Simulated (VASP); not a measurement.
# C4N (I-43m) in VASP: notebook

C4N is run at these levels: PBE+D3(BJ); tasks: single point.

Program: VASP 6.6.1. These are calculated values, not measurements. Logs are shortened: lines on timing, memory, paths and dates and some standing lists are left out, and cuts for length are marked.

## (1) The cell of the first run

It takes space group I-43m (No. 217, cubic). The conventional cell has a = 5.200 Å, b = 5.200 Å, c = 5.200 Å, α = 90.00°, β = 90.00°, γ = 90.00°. C (site symmetry 3m) has 1 N at 1.66 Å within 2.2 Å. N (site symmetry -43m) has 4 C at 1.66 Å within 2.2 Å.

The cell was generated, and may not be a known phase.

## (2) Single point, PBE+D3(BJ)

INCAR

```
PREC = Accurate ; ENCUT = 600
EDIFF = 1E-6 ; ISMEAR = 0
SIGMA = 0.1 ; LREAL = F
LASPH = T ; NELM = 120
ALGO = Normal ; ISIF = 2
LWAVE = F ; LCHARG = F
GGA = PE ; IVDW = 12
NBANDS = 18 ; GGA_COMPAT = F
```

KPOINTS

```
regular mesh
0
Gamma
  6 6 6
```

POSCAR

```
C4N
1.0
   -2.5998411100      2.5998411100      2.5998411100
    2.5998411100     -2.5998411100      2.5998411100
    2.5998411100      2.5998411100     -2.5998411100
C N
4 1
Direct
    0.0000000000      0.6305807800      0.0000000000
    0.3694192200      0.3694192200      0.3694192200
    0.0000000000      0.0000000000      0.6305807800
    0.6305807800      0.0000000000      0.0000000000
    0.0000000000      0.0000000000      0.0000000000
```

Potentials or basis: VASP PAW PBE potentials, release 64 (C, N).

On the command line:

```console
> cat potpaw_PBE.64/C/POTCAR potpaw_PBE.64/N/POTCAR > POTCAR
> mpirun -np 1 vasp_std > vasp.out
```

OUTCAR:

```text
PREC = Accurate
   ENCUT = 600
   EDIFF = 1E-6
   ISMEAR = 0
   LREAL = F
   LASPH = T
   NELM = 120
   ISIF = 2
   GGA = PE
   IVDW = 12
 IVDW          = 12

 ion  position               nearest neighbor table
   1  0.000  0.631  0.000-   5 1.66
   2  0.369  0.369  0.369-   5 1.66
   3  0.000  0.000  0.631-   5 1.66
   4  0.631  0.000  0.000-   5 1.66
   5  0.000  0.000  0.000-   1 1.66   2 1.66   3 1.66   4 1.66

  LATTYP: Found a body centered cubic cell.
 ALAT       =     5.1996822200

  Lattice vectors:

 A1 = (  -2.5998411100,   2.5998411100,   2.5998411100)
 A2 = (   2.5998411100,  -2.5998411100,   2.5998411100)
 A3 = (   2.5998411100,   2.5998411100,  -2.5998411100)

Analysis of symmetry for initial positions (statically):
=====================================================================
 Subroutine PRICEL returns:
 Original cell was already a primitive cell.

 Routine SETGRP: Setting up the symmetry group for a
 body centered cubic supercell.

 Subroutine GETGRP returns: Found 24 space group operations
 (whereof 24 operations were pure point group operations)
 out of a pool of 48 trial point group operations.

The static configuration has the point symmetry T_d .

Analysis of symmetry for dynamics (positions and initial velocities):
=====================================================================
 Subroutine PRICEL returns:
 Original cell was already a primitive cell.

 Routine SETGRP: Setting up the symmetry group for a
 body centered cubic supercell.

 Subroutine GETGRP returns: Found 24 space group operations
 (whereof 24 operations were pure point group operations)
 out of a pool of 48 trial point group operations.

The dynamic configuration has the point symmetry T_d .

 Subroutine INISYM returns: Found 24 space group operations
 (whereof 24 operations are pure point group operations),
 and found     1 'primitive' translations

----------------------------------------------------------------------------------------

                                     Primitive cell

  volume of cell :      70.2911

  direct lattice vectors                    reciprocal lattice vectors
    -2.599841110  2.599841110  2.599841110     0.000000000  0.192319445  0.192319445
     2.599841110 -2.599841110  2.599841110     0.192319445  0.000000000  0.192319445
[... 82 lines left out ...]
   EDIFF  = 0.1E-05   stopping-criterion for ELM
   LREAL  =      F    real-space projection
   EDIFFG = 0.1E-04   stopping-criterion for IOM
   NSW    =      0    number of steps for IOM
   IBRION =     -1    ionic relax: 0-MD 1-quasi-New 2-CG
   NFREE  =      0    steps in history (QN), initial steepest desc. (CG)
   ISIF   =      2    stress and relaxation
   ISYM   =      2    0-nonsym 1-usesym 2-fastsym
   POTIM  = 0.5000    time-step for ionic-motion
   TEBEG  =    0.0;   TEEND  =   0.0 temperature during run
   PSTRESS=    0.0 pullay stress
   NELECT =      21.0000    total number of electrons
   NUPDOWN=      -1.0000    fix difference up-down
   EMIN   =  10.00;   EMAX   =-10.00  energy-range for DOS
   EFERMI =   0.00;   METHOD = LEGACY
   ISMEAR =     0;   SIGMA  =   0.10  broadening in eV -4-tet -1-fermi 0-gaus
   EFERMI_NEDOS =   21; number of points for ismear=-14 and -15
   IALGO  =     38    algorithm
   IMIX   =      4    mixing-type and parameters
     AMIX     =   0.40;   BMIX     =  1.00
     AMIX_MAG =   1.60;   BMIX_MAG =  1.00
  volume/ion in A,a.u.               =      14.06        94.87
  Fermi-wavevector in a.u.,A,eV,Ry     =   1.094413  2.068140 16.296231  1.197739
  Thomas-Fermi vector in A             =   2.230717
   LORBIT       =      0    0 simple, 1 ext, 2 COOP (PROOUT), +10 PAW based schemes
   GGA     = PE    functional components
   LHFCALC =     F    Hartree Fock is set to
   AEXX    =    0.0000 exact exchange contribution
   IVDW    =    12    specifies the selected vdW correction
   LEPSILON=     F    determine dielectric tensor
   LRPA    =     F    only Hartree local field effects (RPA)
 non-spin polarized calculation
 Gauss-broadening in eV      SIGMA  =   0.10
  energy-cutoff  :      600.00
  volume of cell :       70.29
 maximum number of plane-waves:      2382
   NGX = 17   NGY = 17   NGZ = 17

 number of electron      20.9999999 magnetization

 Free energy of the ion-electron system (eV)
  ---------------------------------------------------
  ext. energy  EPLUGINS =         0.00000000
  ---------------------------------------------------
  free energy    TOTEN  =       -24.10803621 eV

  energy without entropy =      -24.07331913  energy(sigma->0) =      -24.09067767

 E-fermi :   0.9302     XC(G=0):  -9.1929

 val. band max:        0.9283925342   @ k =   0.3333   0.0000   0.0000
 cond. band min:       0.9304129656   @ k =   0.5000   0.5000   0.1667
 fundamental gap:      0.0020204315
 Fermi energy:         0.9302278300

 k-point     1 :       0.0000    0.0000    0.0000
  band No.  band energies     occupation
      1     -17.6014      2.00000
      2      -9.0514      2.00000
      3      -9.0514      2.00000
      4      -9.0514      2.00000
      5      -7.0973      2.00000
      6      -3.6953      2.00000
[... 313 lines left out ...]
      5      -3.1372      2.00000
      6      -2.3430      2.00000
[... 10 lines left out ...]
     17       4.0812      0.00000
     18       7.9598      0.00000

------------------------ aborting loop because EDIFF is reached ----------------------------------------

 Edisp (eV)   -0.74001

 E8    (eV) :    -0.2077

  FORCE on cell =-STRESS in cart. coord.  units (eV):
  Direction    XX          YY          ZZ          XY          YZ          ZX
  --------------------------------------------------------------------------------------
  -------------------------------------------------------------------------------------
  Total     -11.73970   -11.73970   -11.73970     0.00000     0.00000    -0.00000
  in kB    -267.58842  -267.58842  -267.58842     0.00000     0.00000    -0.00000
  external pressure =     -267.59 kB  Pullay stress =        0.00 kB

 VOLUME and BASIS-vectors are now :
 -----------------------------------------------------------------------------
  energy-cutoff  :      600.00
  volume of cell :       70.29
      direct lattice vectors                 reciprocal lattice vectors
    -2.599841110  2.599841110  2.599841110     0.000000000  0.192319445  0.192319445
     2.599841110 -2.599841110  2.599841110     0.192319445  0.000000000  0.192319445
     2.599841110  2.599841110 -2.599841110     0.192319445  0.192319445  0.000000000

 POSITION                                       TOTAL-FORCE (eV/Angst)
 -----------------------------------------------------------------------------------
      1.63941     -1.63941      1.63941         1.240616     -1.240616      1.240616
      0.96043      0.96043      0.96043        -1.240616     -1.240616     -1.240616
      1.63941      1.63941     -1.63941         1.240616      1.240616     -1.240616
     -1.63941      1.63941      1.63941        -1.240616      1.240616      1.240616
      0.00000      0.00000      0.00000        -0.000000      0.000000      0.000000
 -----------------------------------------------------------------------------------
    total drift:                               -0.000000     -0.000000     -0.000001

  FREE ENERGIE OF THE ION-ELECTRON SYSTEM (eV)
  ---------------------------------------------------
  free  energy   TOTEN  =       -24.8480481726 eV

  energy  without entropy=      -24.8133310969  energy(sigma->0) =      -24.83068963
```

OSZICAR:

```text
N       E                     dE             d eps       ncg     rms          rms(c)
DAV:   1     0.595604426751E+02    0.59560E+02   -0.99912E+03   576   0.112E+03
DAV:   2    -0.193342773026E+02   -0.78895E+02   -0.76171E+02   820   0.186E+02
DAV:   3    -0.242859722276E+02   -0.49517E+01   -0.48407E+01   670   0.450E+01
DAV:   4    -0.243939684197E+02   -0.10800E+00   -0.10729E+00   866   0.645E+00
DAV:   5    -0.243951628512E+02   -0.11944E-02   -0.11931E-02   712   0.634E-01    0.469E+00
DAV:   6    -0.241542983952E+02    0.24086E+00   -0.54397E-01   762   0.476E+00    0.246E+00
DAV:   7    -0.241112770070E+02    0.43021E-01   -0.11839E-01   756   0.243E+00    0.117E+00
DAV:   8    -0.241078176802E+02    0.34593E-02   -0.24924E-02   702   0.990E-01    0.285E-01
DAV:   9    -0.241080966509E+02   -0.27897E-03   -0.35994E-03   774   0.426E-01    0.950E-02
DAV:  10    -0.241080293164E+02    0.67334E-04   -0.75142E-04   932   0.213E-01    0.192E-02
DAV:  11    -0.241080360084E+02   -0.66920E-05   -0.50324E-05   660   0.511E-02    0.105E-02
DAV:  12    -0.241080361871E+02   -0.17870E-06   -0.11931E-05   870   0.221E-02    0.228E-03
DAV:  13    -0.241080362104E+02   -0.23285E-07   -0.58485E-07   376   0.704E-03
   1 F= -.24848048E+02 E0= -.24830690E+02  d E =-.347171E-01
```

stdout:

```text
POSCAR found type information on POSCAR C N
 POSCAR found :  2 types and       5 ions
 scaLAPACK will be used
 LDA part: xc-table for (Slater+PW92), standard interpolation
 POSCAR, INCAR and KPOINTS ok, starting setup
 FFT: planning ... GRIDC
 FFT: planning ... GRID_SOFT
 FFT: planning ... GRID
 WAVECAR not read
 entering main loop
```

Run time: 22 s. Hardware: 1 thread of Intel Xeon 8481C, shared host; peak memory 0.2 GiB.

Results:

| Quantity | Value |
| --- | --- |
| Free energy | -24.8480 eV |
| Pressure | -26.8 GPa |
| Largest force | 2.149 eV/Å |
| Band gap on the k mesh | zero (an odd number of electrons rules out a gap without spin polarisation) |
| Dispersion energy per atom | -0.148 eV |

Forces in eV/Å, atoms in the order of the input:
```
C    1.241 -1.241  1.241
C   -1.241 -1.241 -1.241
C    1.241  1.241 -1.241
C   -1.241  1.241  1.241
N    0.000  0.000  0.000
```

Caveat: the cell stands under tension; an odd number of electrons without spin polarisation forces a metal; a magnetic or distorted state may lie lower.

## (3) Single point, PBE+D3(BJ), collinear spin, ferromagnetic start

INCAR

```
ALGO = Normal
EDIFF = 1E-6
ENCUT = 600
GGA = PE
GGA_COMPAT = F
ISIF = 2
ISMEAR = 0
ISPIN = 2
IVDW = 12
LASPH = T
LCHARG = T
LELF = T
LORBIT = 11
LREAL = F
LVHAR = T
LWAVE = F
MAGMOM = 1 1 1 1 1
NBANDS = 22
NELM = 200
PREC = Accurate
SIGMA = 0.1
```

KPOINTS

```
k-points
0
Gamma
  6 6 6
```

POSCAR is that of step 2.

Potentials or basis: VASP PAW PBE potentials, release 64 (C, N).

On the command line:

```console
> cat potpaw_PBE.64/C/POTCAR potpaw_PBE.64/N/POTCAR > POTCAR
> mpirun -np 1 vasp_std > vasp.out
```

Wall time 62 s (1 thread of Intel Xeon (Emerald Rapids), shared host); peak memory 0.26 GiB.

Results (log left out):

| Item | Value |
| --- | --- |
| Free energy | -24.8648 eV |
| Pressure | -26.1 GPa |
| Largest force | 2.079 eV/Å |
| Net moment | 1.43 μB per cell |
| Site moments | C +0.20; N -0.02 μB |
| Valence electrons inside the program's atomic spheres | C 2.00; N 3.57 |
| Dispersion energy per atom | -0.148 eV |

Forces in eV/Å, atoms in the order of the input:
```
C    1.201 -1.201  1.201
C   -1.201 -1.201 -1.201
C    1.201  1.201 -1.201
C   -1.201  1.201  1.201
N    0.000  0.000  0.000
```

Levels at points of the mesh, in eV from the Fermi level:
Spin up:
| k point | band 7 | band 8 | band 9 | band 10 | band 11 | band 12 | band 13 | band 14 | band 15 | band 16 |
| --- | --- | --- | --- | --- | --- | --- | --- | --- | --- | --- |
| (0.00, 0.00, 0.00) | -4.70 | -4.70 | -0.84 | -0.84 | -0.84 | 0.95 | 0.95 | 1.50 | 1.50 | 1.50 |
| (0.50, 0.00, 0.00) | -3.41 | -3.31 | -1.35 | -0.67 | -0.54 | -0.44 | 0.69 | 1.14 | 1.63 | 1.74 |
| (0.50, 0.50, 0.50) | -3.28 | -3.28 | -3.27 | -3.27 | -0.61 | -0.61 | -0.61 | 2.57 | 2.57 | 2.57 |
Spin down:
```tsv
k point	band 7	band 8	band 9	band 10	band 11	band 12	band 13	band 14
(0.00, 0.00, 0.00)	-4.38	-4.38	-0.24	-0.24	-0.24	1.61	1.61	2.08
(0.50, 0.00, 0.00)	-3.25	-3.00	-0.82	-0.05	0.09	0.14	1.30	1.83
(0.50, 0.50, 0.50)	-3.09	-3.09	-2.74	-2.74	-0.01	-0.01	-0.01	3.32
```

Caveat: the cell stands under tension; forces of over 1 eV/Å act on the atoms, so gaps and moduli don't describe the material at rest.
